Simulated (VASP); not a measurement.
# MoW2C4 in VASP: single point with PBE

Aim: the single point of MoW2C4 with PBE.

All numbers are computed with VASP 6.6.1; they aren't measurements. Logs are shortened: lines on timing, memory, paths and dates and some standing lists are left out, and cuts for length are marked.

### Step 1. The cell of the first run

The typed cell holds 14 atoms: a = 5.266 Å, b = 5.267 Å, c = 6.053 Å, α = 89.99°, β = 90.00°, γ = 109.71°.

### Step 2. Single point, PBE

INCAR

```
SYSTEM = MoW2C4
ALGO = Normal
EDIFF = 1E-6
ENCUT = 600
GGA = PE
GGA_COMPAT = .False.
ISIF = 2
ISMEAR = 0
LASPH = .True.
LCHARG = .True.
LELF = .True.
LREAL = .False.
LVHAR = .True.
LWAVE = .False.
NBANDS = 71
NELM = 120
PREC = Accurate
SIGMA = 0.2
```

KPOINTS

```
k-points
0
Gamma
  4 4 4
  0 0 0
```

POSCAR

```
MoW2C4
1.0
    2.1434036160     -2.1434587830     -4.3057512286
    2.1437187464     -2.1439773634      4.3064544504
   -4.2802543783     -4.2806122730      0.0002350710
Mo W C
2 4 8
Direct
    0.0338981989      1.0338802536      1.0053402382
    0.4662530461      0.4662622710      0.5053170856
   -0.0252936289      0.5060295462      0.7478579650
    0.5253208643     -0.0059906014      0.2479196506
    0.5060310538      0.9747180003      0.7478559089
    0.9939793309      0.5253136013      0.2478977445
    0.7562929312      0.2469712470      0.4991984568
    0.2530522106      0.7437332742      0.9991924403
    0.7437407397      0.2530180420     -0.0008117490
    0.2469535065      0.7562769900      0.4991920442
    0.2480073467      0.2480130549      0.7490575317
    0.7538970245      0.7539021428      0.2512406882
    0.7459878695      0.7459928393      0.7514431784
    0.2518795061      0.2518793386      0.2492988163
```

Potentials or basis: VASP PAW PBE potentials, release 64 (Mo_sv, W_sv, C).

Command:

```console
cat potpaw_PBE.64/Mo_sv/POTCAR potpaw_PBE.64/W_sv/POTCAR potpaw_PBE.64/C/POTCAR > POTCAR
mpirun -np 1 vasp_std > vasp.out
```

OUTCAR:

```text
SYSTEM = MoW2C4
   EDIFF = 1E-6
   ENCUT = 600
   GGA = PE
   ISIF = 2
   ISMEAR = 0
   LASPH = .True.
   LREAL = .False.
   NELM = 120
   PREC = Accurate

 ion  position               nearest neighbor table
   1  0.034  0.034  0.005-  14 1.98  11 2.02   9 2.20   8 2.20  12 2.26  13 2.33   4 3.00   6 3.00
                             5 3.04   3 3.04   4 3.04   6 3.04   5 3.11   3 3.11
   2  0.466  0.466  0.505-  11 1.98  14 2.02  10 2.20   7 2.20  13 2.26  12 2.33   3 3.00   5 3.00
                             6 3.04   4 3.04   3 3.04   5 3.04   6 3.11   4 3.11
   3  0.975  0.506  0.748-  13 2.02   7 2.10   9 2.12  10 2.19   8 2.19  11 2.29   2 3.00   6 3.03
                             6 3.03   1 3.04   5 3.04   5 3.04   2 3.04   1 3.11
   4  0.525  0.994  0.248-  12 2.02   9 2.10   7 2.12   8 2.19  10 2.19  14 2.29   1 3.00   5 3.03
                             5 3.03   2 3.04   6 3.04   1 3.04   6 3.04   2 3.11
   5  0.506  0.975  0.748-  13 2.02  10 2.10   8 2.12   7 2.19   9 2.19  11 2.29   2 3.00   4 3.03
                             4 3.03   1 3.04   3 3.04   3 3.04   2 3.04   1 3.11
   6  0.994  0.525  0.248-  12 2.02   8 2.10  10 2.12   9 2.19   7 2.19  14 2.29   1 3.00   3 3.03
                             3 3.03   2 3.04   4 3.04   4 3.04   1 3.04   2 3.11
   7  0.756  0.247  0.499-   3 2.10   4 2.12   5 2.19   6 2.19   2 2.20
   8  0.253  0.744  0.999-   6 2.10   5 2.12   4 2.19   3 2.19   1 2.20
   9  0.744  0.253  0.999-   4 2.10   3 2.12   6 2.19   5 2.19   1 2.20
  10  0.247  0.756  0.499-   5 2.10   6 2.12   3 2.19   4 2.19   2 2.20
  11  0.248  0.248  0.749-   2 1.98   1 2.02   3 2.29   5 2.29
  12  0.754  0.754  0.251-   6 2.02   4 2.02   1 2.26   2 2.33
  13  0.746  0.746  0.751-   5 2.02   3 2.02   2 2.26   1 2.33
  14  0.252  0.252  0.249-   1 1.98   2 2.02   4 2.29   6 2.29

  LATTYP: Found a triclinic cell.
 ALAT       =     5.2666610800
 B/A-ratio  =     1.1512281538
 C/A-ratio  =     1.1493898658
 COS(alpha) =     0.0000784052
 COS(beta)  =     0.0000905413
 COS(gamma) =     0.5757648746

  Lattice vectors:

 A1 = (  -2.1437187464,   2.1439773634,  -4.3064544504)
 A2 = (  -4.2871223624,   4.2874361464,  -0.0007032218)
 A3 = (   4.2802543783,   4.2806122730,  -0.0002350710)

Analysis of symmetry for initial positions (statically):
=====================================================================
 Subroutine PRICEL returns:
 Original cell was already a primitive cell.

 Routine SETGRP: Setting up the symmetry group for a
 triclinic supercell.

 Subroutine GETGRP returns: Found  1 space group operations
 (whereof  1 operations were pure point group operations)
 out of a pool of  2 trial point group operations.

The static configuration has the point symmetry C_1 .

Analysis of symmetry for dynamics (positions and initial velocities):
=====================================================================
 Subroutine PRICEL returns:
 Original cell was already a primitive cell.

 Routine SETGRP: Setting up the symmetry group for a
 triclinic supercell.

 Subroutine GETGRP returns: Found  1 space group operations
 (whereof  1 operations were pure point group operations)
 out of a pool of  2 trial point group operations.

The dynamic configuration has the point symmetry C_1 .

 Subroutine INISYM returns: Found  1 space group operations
 (whereof  1 operations are pure point group operations),
 and found     1 'primitive' translations

----------------------------------------------------------------------------------------

                                     Primitive cell

  volume of cell :     158.0461

  direct lattice vectors                    reciprocal lattice vectors
     2.143403616 -2.143458783 -4.305751229     0.116635291 -0.116631917 -0.116125564
     2.143718746 -2.143977363  4.306454450     0.116622622 -0.116606495  0.116102984
    -4.280254378 -4.280612273  0.000235071    -0.116814878 -0.116806329 -0.000002759

  length of vectors
     5.265746695  5.266661080  6.053446872     0.201722437  0.201687416  0.165195140

  position of ions in fractional coordinates (direct lattice)
     0.033898199  0.033880254  0.005340238
     0.466253046  0.466262271  0.505317086
     0.974706371  0.506029546  0.747857965
     0.525320864  0.994009399  0.247919651
     0.506031054  0.974718000  0.747855909
     0.993979331  0.525313601  0.247897745
     0.756292931  0.246971247  0.499198457
     0.253052211  0.743733274  0.999192440
     0.743740740  0.253018042  0.999188251
[... 39 lines left out ...]
     0.050430609  0.050421854  0.041298785

  Shift w.r.t. Gamma in fractional coordinates (k-lattice)
     0.000000000  0.000000000  0.000000000

 Subroutine IBZKPT returns following result:
 ===========================================

 Found     36 irreducible k-points:

 Following reciprocal coordinates:
            Coordinates               Weight
  0.000000  0.000000  0.000000      1.000000
  0.250000  0.000000  0.000000      2.000000
  0.500000  0.000000  0.000000      1.000000
  0.000000  0.250000 -0.000000      2.000000
  0.250000  0.250000  0.000000      2.000000
  0.500000  0.250000  0.000000      2.000000
[... 16 lines left out ...]
 -0.000000 -0.250000  0.250000      2.000000
  0.250000 -0.250000  0.250000      2.000000
 [... further k-points ...]
   k-points           NKPTS =     36   k-points in BZ     NKDIM =     36   number of bands    NBANDS=     71
   number of dos      NEDOS =    301   number of ions     NIONS =     14
   total plane-waves  NPLWV =  84672
   dimension x,y,z NGX =    42 NGY =   42 NGZ =   48
   dimension x,y,z NGXF=    84 NGYF=   84 NGZF=   96
   ions per type =               2   4   8
   NGX,Y,Z   is equivalent  to a cutoff of  13.26, 13.26, 13.18 a.u.
   NGXF,Y,Z  is equivalent  to a cutoff of  26.52, 26.52, 26.36 a.u.
 SYSTEM =  MoW2C4
   PREC   = accura    normal or accurate (medium, high low for compatibility)
   ISTART =      0    job   : 0-new  1-cont  2-samecut
   ICHARG =      2    charge: 1-file 2-atom 10-const
   ISPIN  =      1    spin polarized calculation?
   LNONCOLLINEAR =      F non collinear calculations
   LSORBIT =      F    spin-orbit coupling
   LASPH  =      T    aspherical Exc in radial PAW
   ENCUT  =  600.0 eV  44.10 Ry    6.64 a.u.  10.52 10.52 12.09*2*pi/ulx,y,z
   NELM   =    120;   NELMIN=  2; NELMDL= -5     # of ELM steps
   EDIFF  = 0.1E-05   stopping-criterion for ELM
   LREAL  =      F    real-space projection
   EDIFFG = 0.1E-04   stopping-criterion for IOM
   NSW    =      0    number of steps for IOM
   IBRION =     -1    ionic relax: 0-MD 1-quasi-New 2-CG
   NFREE  =      0    steps in history (QN), initial steepest desc. (CG)
   ISIF   =      2    stress and relaxation
   ISYM   =      2    0-nonsym 1-usesym 2-fastsym
   POTIM  = 0.5000    time-step for ionic-motion
   TEBEG  =    0.0;   TEEND  =   0.0 temperature during run
   PSTRESS=    0.0 pullay stress
   NELECT =     116.0000    total number of electrons
   NUPDOWN=      -1.0000    fix difference up-down
   EMIN   =  10.00;   EMAX   =-10.00  energy-range for DOS
   EFERMI =   0.00;   METHOD = LEGACY
   ISMEAR =     0;   SIGMA  =   0.20  broadening in eV -4-tet -1-fermi 0-gaus
   EFERMI_NEDOS =   21; number of points for ismear=-14 and -15
   IALGO  =     38    algorithm
   IMIX   =      4    mixing-type and parameters
     AMIX     =   0.40;   BMIX     =  1.00
     AMIX_MAG =   1.60;   BMIX_MAG =  1.00
  volume/ion in A,a.u.               =      11.29        76.18
  Fermi-wavevector in a.u.,A,eV,Ry     =   1.476725  2.790605 29.670439  2.180716
  Thomas-Fermi vector in A             =   2.591216
   LORBIT       =      0    0 simple, 1 ext, 2 COOP (PROOUT), +10 PAW based schemes
   GGA     = PE    functional components
   LHFCALC =     F    Hartree Fock is set to
   AEXX    =    0.0000 exact exchange contribution
   IVDW    =     0    specifies the selected vdW correction
   LEPSILON=     F    determine dielectric tensor
   LRPA    =     F    only Hartree local field effects (RPA)
 non-spin polarized calculation
 Gauss-broadening in eV      SIGMA  =   0.20
  energy-cutoff  :      600.00
  volume of cell :      158.05
 maximum number of plane-waves:      5328
   NGX = 21   NGY = 21   NGZ = 25

 number of electron     116.0000000 magnetization

 Free energy of the ion-electron system (eV)
  ---------------------------------------------------
  ext. energy  EPLUGINS =         0.00000000
  ---------------------------------------------------
  free energy    TOTEN  =      -141.04145880 eV

  energy without entropy =     -140.93949519  energy(sigma->0) =     -140.99047699

 E-fermi :   9.3829     XC(G=0): -12.6543

 val. band max:        9.3820291997   @ k =   0.0000   0.2500   0.2500
 cond. band min:       9.3829428566   @ k =  -0.2500   0.0000   0.2500
 fundamental gap:      0.0009136569
 Fermi energy:         9.3829181865

 k-point     1 :       0.0000    0.0000    0.0000
  band No.  band energies     occupation
      1     -65.3941      2.00000
      2     -65.3782      2.00000
      3     -65.3771      2.00000
      4     -65.3611      2.00000
      5     -52.0217      2.00000
      6     -52.0216      2.00000
[... 1741 lines left out ...]
     69      12.3274      0.00000
     70      12.4967      0.00000

 [... further k-points ...]

 [bands above 70 left out]

------------------------ aborting loop because EDIFF is reached ----------------------------------------

  FORCE on cell =-STRESS in cart. coord.  units (eV):
  Direction    XX          YY          ZZ          XY          YZ          ZX
  --------------------------------------------------------------------------------------
  -------------------------------------------------------------------------------------
  Total        0.5450872      0.5187440      0.7390265     -0.0292297      0.0188027     -0.0099777
  in kB        5.5257679      5.2587162      7.4918091     -0.2963127      0.1906105     -0.1011478
  external PRESSURE =       6.0920977 kB  Pullay stress =       0.0000000 kB

 VOLUME and BASIS-vectors are now :
 -----------------------------------------------------------------------------
  energy-cutoff  :      600.00
  volume of cell :      158.05
      direct lattice vectors                 reciprocal lattice vectors
     2.143403616 -2.143458783 -4.305751229     0.116635291 -0.116631917 -0.116125564
     2.143718746 -2.143977363  4.306454450     0.116622622 -0.116606495  0.116102984
    -4.280254378 -4.280612273  0.000235071    -0.116814878 -0.116806329 -0.000002759

 POSITION                                       TOTAL-FORCE (eV/Angst)
 -----------------------------------------------------------------------------------
      0.12243     -0.16816     -0.00005         0.008486     -0.006515      0.000341
     -0.16398     -4.16212      0.00049        -0.014574      0.017374      0.000435
     -0.02705     -6.37545     -2.01747        -0.002431     -0.005019     -0.007024
      2.19569     -4.31839      2.01881        -0.002489      0.003228      0.006610
     -0.02686     -6.37571      2.01891        -0.001842     -0.004877      0.006259
      2.19556     -4.31797     -2.01753        -0.002049      0.003687     -0.007847
      0.01378     -4.28746     -2.19272         0.000892      0.005697     -0.013580
     -2.14005     -6.41411      2.11351         0.005595     -0.000744     -0.011518
     -2.14024     -6.41378     -2.11252         0.005961     -0.000968      0.012871
      0.01390     -4.28762      2.19367         0.000949      0.005251      0.014015
     -2.14291     -4.26975      0.00038         0.006456     -0.015178     -0.000368
      2.15669     -4.30776      0.00061        -0.002923     -0.010068      0.000046
     -0.01822     -6.41502      0.00072        -0.001414     -0.003050     -0.000189
      0.01278     -2.14707      0.00024        -0.000617      0.011182     -0.000052
 -----------------------------------------------------------------------------------
    total drift:                                0.000278      0.000243     -0.000037

  FREE ENERGIE OF THE ION-ELECTRON SYSTEM (eV)
  ---------------------------------------------------
  free  energy   TOTEN  =      -141.0414587959 eV

  energy  without entropy=     -140.9394951896  energy(sigma->0) =     -140.99047699
```

Run time: 8.5 min. Hardware: 1 thread of Oxide Virtual Turin-like, shared host; peak memory 0.5 GiB.

Results:

```yaml
Free_energy: -141.0415 eV
Pressure: 0.6 GPa
Largest_force: 0.023 eV/Å
Band_gap_on_the_k_mesh: zero (bands 58 and 59 overlap by 1.11 eV)
```

Forces on the atoms (eV/Å):
```
Mo   0.008 -0.007  0.000
Mo  -0.015  0.017  0.000
W   -0.002 -0.005 -0.007
W   -0.002  0.003  0.007
W   -0.002 -0.005  0.006
W   -0.002  0.004 -0.008
C    0.001  0.006 -0.014
C    0.006 -0.001 -0.012
C    0.006 -0.001  0.013
C    0.001  0.005  0.014
C    0.006 -0.015  0.000
C   -0.003 -0.010  0.000
C   -0.001 -0.003  0.000
C   -0.001  0.011  0.000
```

Stress tensor (GPa, compression positive):
```
 0.55 -0.03 -0.01
-0.03  0.53  0.02
-0.01  0.02  0.75
```

Caveat: spin-orbit coupling is left out, which moves the levels of the heavy elements.
